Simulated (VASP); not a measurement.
# SiGe3 (R3m) in VASP: settings compared, part 2 of 2

VASP 6.6.1.

## Step 5: Single point, r2SCAN

The input, POSCAR:

```
SiGe3
1.0
    1.9838896584      1.1453992283      6.4671923426
   -1.9838896584      1.1453992283      6.4671923426
    0.0000000000     -2.2907984566      6.4671923426
Si Ge
1 3
Direct
    1.0000856435      0.0000856435      0.0000856435
    0.5000462168      0.5000462168      0.5000462168
    0.3734068926      0.3734068926      0.3734068926
    0.8764612472      0.8764612472      0.8764612472
```

The input, INCAR.step1:

```
SYSTEM = SiGe3
  PREC = Accurate
  ENCUT = 520
  ISMEAR = 0
  SIGMA = 0.01
  LREAL = .False.
  LASPH = .True.
  NELM = 100
  NBANDS = 31
  GGA = PE
  ALGO = Normal
  EDIFF = 1E-4
  LWAVE = .True.
  LCHARG = .False.
```

The input, INCAR.step2:

```
SYSTEM = SiGe3
  PREC = Accurate
  ENCUT = 520
  EDIFF = 1E-6
  ISMEAR = 0
  SIGMA = 0.01
  LREAL = .False.
  LASPH = .True.
  NELM = 100
  ALGO = Normal
  ISIF = 2
  LWAVE = .False.
  LCHARG = .False.
  METAGGA = R2SCAN
  LMIXTAU = .True.
  NBANDS = 31
  ISTART = 1
```

The input, KPOINTS:

```
regular mesh
0
Gamma
  8 8 8
  0 0 0
```

Potentials or basis: VASP PAW PBE potentials, release 64 (Si, Ge_d).

The run is started by

```sh
$ cat potpaw_PBE.64/Si/POTCAR potpaw_PBE.64/Ge_d/POTCAR > POTCAR
$ cp INCAR.step1 INCAR
$ mpirun -np 1 vasp_std > vasp.out
$ cp INCAR.step2 INCAR
$ mpirun -np 1 vasp_std > vasp.out
```

OUTCAR:

```text
SYSTEM = SiGe3
   PREC = Accurate
   ENCUT = 520
   EDIFF = 1E-6
   ISMEAR = 0
   LREAL = .False.
   LASPH = .True.
   NELM = 100
   ISIF = 2
   METAGGA = R2SCAN
   ISTART = 1

 ion  position               nearest neighbor table
   1  0.000  0.000  0.000-   4 2.40   3 2.42   3 2.42   3 2.42
   2  0.500  0.500  0.500-   4 2.44   4 2.44   4 2.44   3 2.46
   3  0.373  0.373  0.373-   1 2.42   1 2.42   1 2.42   2 2.46
   4  0.876  0.876  0.876-   1 2.40   2 2.44   2 2.44   2 2.44

  LATTYP: Found a trigonal (rhomboedric) cell.
 ALAT       =     6.8609280979
 COS(alpha) =     0.8327757385

  Lattice vectors:

 A1 = (   1.9838896584,   1.1453992283,   6.4671923426)
 A2 = (  -1.9838896584,   1.1453992283,   6.4671923426)
 A3 = (   0.0000000000,  -2.2907984566,   6.4671923426)

Analysis of symmetry for initial positions (statically):
=====================================================================
 Subroutine PRICEL returns:
 Original cell was already a primitive cell.

 Routine SETGRP: Setting up the symmetry group for a
 trigonal (rhombohedral) supercell.

 Subroutine GETGRP returns: Found  6 space group operations
 (whereof  6 operations were pure point group operations)
 out of a pool of 12 trial point group operations.

The static configuration has the point symmetry C_3v.

Analysis of symmetry for dynamics (positions and initial velocities):
=====================================================================
 Subroutine PRICEL returns:
 Original cell was already a primitive cell.

 Routine SETGRP: Setting up the symmetry group for a
 trigonal (rhombohedral) supercell.

 Subroutine GETGRP returns: Found  6 space group operations
 (whereof  6 operations were pure point group operations)
 out of a pool of 12 trial point group operations.

The dynamic configuration has the point symmetry C_3v.

 Subroutine INISYM returns: Found  6 space group operations
 (whereof  6 operations are pure point group operations),
 and found     1 'primitive' translations

----------------------------------------------------------------------------------------

                                     Primitive cell

  volume of cell :      88.1742

  direct lattice vectors                    reciprocal lattice vectors
     1.983889658  1.145399228  6.467192343     0.252030146  0.145509673  0.051542202
    -1.983889658  1.145399228  6.467192343    -0.252030146  0.145509673  0.051542202
     0.000000000 -2.290798457  6.467192343     0.000000000 -0.291019345  0.051542202

  length of vectors
     6.860928098  6.860928098  6.860928098     0.295548402  0.295548402  0.295548402

  position of ions in fractional coordinates (direct lattice)
     0.000085644  0.000085644  0.000085644
     0.500046217  0.500046217  0.500046217
     0.373406893  0.373406893  0.373406893
     0.876461247  0.876461247  0.876461247

  ion indices of the primitive-cell ions
   primitive index   ion index
                 1           1
                 2           2
                 3           3
                 4           4

----------------------------------------------------------------------------------------

 KPOINTS: regular mesh

Automatic generation of k-mesh.
 Grid dimensions read from file:
 generate k-points for:    8    8    8

 Generating k-lattice:

  Cartesian coordinates                     Fractional coordinates (reciprocal lattice)
     0.031503768  0.018188709  0.006442775     0.125000000  0.000000000  0.000000000
    -0.031503768  0.018188709  0.006442775     0.000000000  0.125000000  0.000000000
     0.000000000 -0.036377418  0.006442775     0.000000000  0.000000000  0.125000000

  Length of vectors
     0.036943550  0.036943550  0.036943550

  Shift w.r.t. Gamma in fractional coordinates (k-lattice)
     0.000000000  0.000000000  0.000000000

 Subroutine IBZKPT returns following result:
 ===========================================

 Found     65 irreducible k-points:

 Following reciprocal coordinates:
            Coordinates               Weight
  0.000000  0.000000  0.000000      1.000000
  0.125000  0.000000  0.000000      6.000000
  0.250000  0.000000  0.000000      6.000000
  0.375000  0.000000  0.000000      6.000000
  0.500000  0.000000  0.000000      3.000000
  0.125000  0.125000  0.000000      6.000000
[... 16 lines left out ...]
  0.250000  0.125000  0.125000      6.000000
  0.375000  0.125000  0.125000      6.000000
 [... further k-points ...]
   k-points           NKPTS =     65   k-points in BZ     NKDIM =     65   number of bands    NBANDS=     31
   number of dos      NEDOS =    301   number of ions     NIONS =      4
   total plane-waves  NPLWV = 157464
   dimension x,y,z NGX =    54 NGY =   54 NGZ =   54
   dimension x,y,z NGXF=   108 NGYF=  108 NGZF=  108
   ions per type =               1   3
   NGX,Y,Z   is equivalent  to a cutoff of  13.08, 13.08, 13.08 a.u.
   NGXF,Y,Z  is equivalent  to a cutoff of  26.17, 26.17, 26.17 a.u.
 SYSTEM =  SiGe3
   PREC   = accura    normal or accurate (medium, high low for compatibility)
   ISTART =      1    job   : 0-new  1-cont  2-samecut
   ICHARG =      0    charge: 1-file 2-atom 10-const
   ISPIN  =      1    spin polarized calculation?
   LNONCOLLINEAR =      F non collinear calculations
   LSORBIT =      F    spin-orbit coupling
   LASPH  =      T    aspherical Exc in radial PAW
   ENCUT  =  520.0 eV  38.22 Ry    6.18 a.u.  12.76 12.76 12.76*2*pi/ulx,y,z
   NELM   =    100;   NELMIN=  2; NELMDL=  0     # of ELM steps
   EDIFF  = 0.1E-05   stopping-criterion for ELM
   LREAL  =      F    real-space projection
   EDIFFG = 0.1E-04   stopping-criterion for IOM
   NSW    =      0    number of steps for IOM
   IBRION =     -1    ionic relax: 0-MD 1-quasi-New 2-CG
   NFREE  =      0    steps in history (QN), initial steepest desc. (CG)
   ISIF   =      2    stress and relaxation
   ISYM   =      2    0-nonsym 1-usesym 2-fastsym
   POTIM  = 0.5000    time-step for ionic-motion
   TEBEG  =    0.0;   TEEND  =   0.0 temperature during run
   PSTRESS=    0.0 pullay stress
   NELECT =      46.0000    total number of electrons
   NUPDOWN=      -1.0000    fix difference up-down
   EMIN   =  10.00;   EMAX   =-10.00  energy-range for DOS
   EFERMI =   0.00;   METHOD = LEGACY
   ISMEAR =     0;   SIGMA  =   0.01  broadening in eV -4-tet -1-fermi 0-gaus
   EFERMI_NEDOS =   21; number of points for ismear=-14 and -15
   IALGO  =     38    algorithm
   IMIX   =      4    mixing-type and parameters
     AMIX     =   0.40;   BMIX     =  1.00
     AMIX_MAG =   1.60;   BMIX_MAG =  1.00
  volume/ion in A,a.u.               =      22.04       148.76
  Fermi-wavevector in a.u.,A,eV,Ry     =   1.317893  2.490457 23.631186  1.736843
  Thomas-Fermi vector in A             =   2.447902
   LORBIT       =      0    0 simple, 1 ext, 2 COOP (PROOUT), +10 PAW based schemes
   METAGGA = R2SCAN    functional components
   LHFCALC =     F    Hartree Fock is set to
   AEXX    =    0.0000 exact exchange contribution
   IVDW    =     0    specifies the selected vdW correction
   LEPSILON=     F    determine dielectric tensor
   LRPA    =     F    only Hartree local field effects (RPA)
 non-spin polarized calculation
 Gauss-broadening in eV      SIGMA  =   0.01
  energy-cutoff  :      520.00
  volume of cell :       88.17
 maximum number of plane-waves:      2425
 NGX is ok and might be reduce to    54
   NGX = 25   NGY = 25   NGZ = 25

 number of electron      45.9999997 magnetization

 Free energy of the ion-electron system (eV)
  ---------------------------------------------------
  ext. energy  EPLUGINS =         0.00000000
  ---------------------------------------------------
  free energy    TOTEN  =       -50.34178135 eV

  energy without entropy =      -50.34178135  energy(sigma->0) =      -50.34178135

 E-fermi :   5.1147     XC(G=0): -10.5899

 val. band max:        5.0054628780   @ k =   0.0000   0.0000   0.0000
 cond. band min:       5.6431095017   @ k =   0.5000   0.5000   0.0000
 fundamental gap:      0.6376466237
 Fermi energy:         5.1146917763

 k-point     1 :       0.0000    0.0000    0.0000
  band No.  band energies     occupation
      1     -20.3545      2.00000
      2     -20.3545      2.00000
      3     -20.3419      2.00000
      4     -20.2811      2.00000
      5     -20.2811      2.00000
      6     -20.2087      2.00000
[... 805 lines left out ...]
     30      10.7467      0.00000
     31      11.8585      0.00000

 [... further k-points ...]

------------------------ aborting loop because EDIFF is reached ----------------------------------------

  FORCE on cell =-STRESS in cart. coord.  units (eV):
  Direction    XX          YY          ZZ          XY          YZ          ZX
  --------------------------------------------------------------------------------------
  -------------------------------------------------------------------------------------
  Total       -0.0061788     -0.0061788      0.0953448     -0.0000000     -0.0000000      0.0000000
  in kB       -0.1122722     -0.1122722      1.7324723     -0.0000000     -0.0000000      0.0000000
  external PRESSURE =       0.5026426 kB  Pullay stress =       0.0000000 kB

 VOLUME and BASIS-vectors are now :
 -----------------------------------------------------------------------------
  energy-cutoff  :      520.00
  volume of cell :       88.17
      direct lattice vectors                 reciprocal lattice vectors
     1.983889658  1.145399228  6.467192343     0.252030146  0.145509673  0.051542202
    -1.983889658  1.145399228  6.467192343    -0.252030146  0.145509673  0.051542202
     0.000000000 -2.290798457  6.467192343     0.000000000 -0.291019345  0.051542202

 POSITION                                       TOTAL-FORCE (eV/Angst)
 -----------------------------------------------------------------------------------
      0.00000      0.00000      0.00166         0.000000      0.000000     -0.006138
      0.00000      0.00000      9.70169         0.000000      0.000000     -0.004774
      0.00000      0.00000      7.24468         0.000000      0.000000     -0.002520
      0.00000      0.00000     17.00473         0.000000     -0.000000      0.013431
 -----------------------------------------------------------------------------------
    total drift:                               -0.000000      0.000000     -0.003056

  FREE ENERGIE OF THE ION-ELECTRON SYSTEM (eV)
  ---------------------------------------------------
  free  energy   TOTEN  =       -50.3417813523 eV

  energy  without entropy=      -50.3417813523  energy(sigma->0) =      -50.34178135
```

It took 21 min on 1 thread of AMD EPYC 9R45 (Zen 5), shared host; peak memory 0.47 GiB.

Results:

```
Free energy            : -50.3418 eV
Pressure               : 0.1 GPa
Largest force          : 0.013 eV/Å
Band gap on the k mesh : 0.64 eV (least direct gap 0.67 eV)
```

Forces on the atoms (eV/Å):
```
Si   0.000  0.000 -0.006
Ge   0.000  0.000 -0.005
Ge   0.000  0.000 -0.003
Ge   0.000  0.000  0.013
```

Stress tensor (GPa, compression positive):
```
-0.01  0.00  0.00
 0.00 -0.01  0.00
 0.00  0.00  0.17
```

Levels at points of the mesh, in eV from the valence-band top:
| k point | band 19 | band 20 | band 21 | band 22 | band 23 | band 24 | band 25 | band 26 | band 27 | band 28 |
| --- | --- | --- | --- | --- | --- | --- | --- | --- | --- | --- |
| (0.00, 0.00, 0.00) | -1.49 | -1.49 | -0.03 | 0.00 | 0.00 | 0.67 | 1.30 | 2.66 | 2.66 | 2.74 |
| (0.50, 0.00, 0.00) | -7.17 | -3.86 | -3.78 | -2.62 | -2.38 | 1.49 | 1.88 | 4.60 | 4.80 | 5.81 |
| (0.50, 0.50, 0.00) | -7.65 | -3.21 | -3.18 | -1.44 | -1.44 | 0.64 | 0.91 | 1.15 | 3.87 | 3.92 |
| (0.50, 0.50, 0.50) | -4.39 | -1.11 | -1.11 | -0.76 | -0.76 | 1.23 | 1.30 | 3.57 | 3.57 | 4.03 |

Caveat: the PAW data sets were made with another functional, which shifts forces and pressure a little.

## Step 6: Summary

| level | cell | k mesh | smearing | gap on the mesh (eV) | pressure (GPa) | largest force (eV/Å) |
| --- | --- | --- | --- | --- | --- | --- |
| r2SCAN | a = 6.861 Å, angles 33.6°, 4 atoms | 6 × 6 × 6 | fermi-dirac 0.02 eV | 0.64 | 0.0 | 0.01 |
| PBE | a = 6.861 Å, angles 33.6°, 4 atoms | 8 × 8 × 8 | fermi-dirac 0.02 eV | 0.39 | 2.6 | 0.07 |
| PBE | a = 6.952 Å, angles 33.6°, 4 atoms | 8 × 8 × 8 | fermi-dirac 0.02 eV | 0.22 | -0.1 | 0.01 |
| r2SCAN | a = 6.861 Å, angles 33.6°, 4 atoms | 8 × 8 × 8 | gaussian 0.01 eV | 0.64 | 0.1 | 0.01 |

Alike in all rows: task single point; potentials or basis VASP PAW PBE potentials, release 64 (Si, Ge_d); no spin polarisation; cutoff (eV) 520.

On the cell as given the gap runs from 0.39 eV (PBE) to 0.64 eV (r2SCAN); the meshes differ, which moves gaps too. The pressure there spans 0.0 GPa (r2SCAN) to 2.6 GPa (PBE); a positive pressure means that this level wants a larger cell, a negative one a smaller.

Caveats: the PAW data sets were made with another functional, which shifts forces and pressure a little (at least some runs).

Total energies depend on the potentials used, so only differences within one code and one set of settings carry meaning.
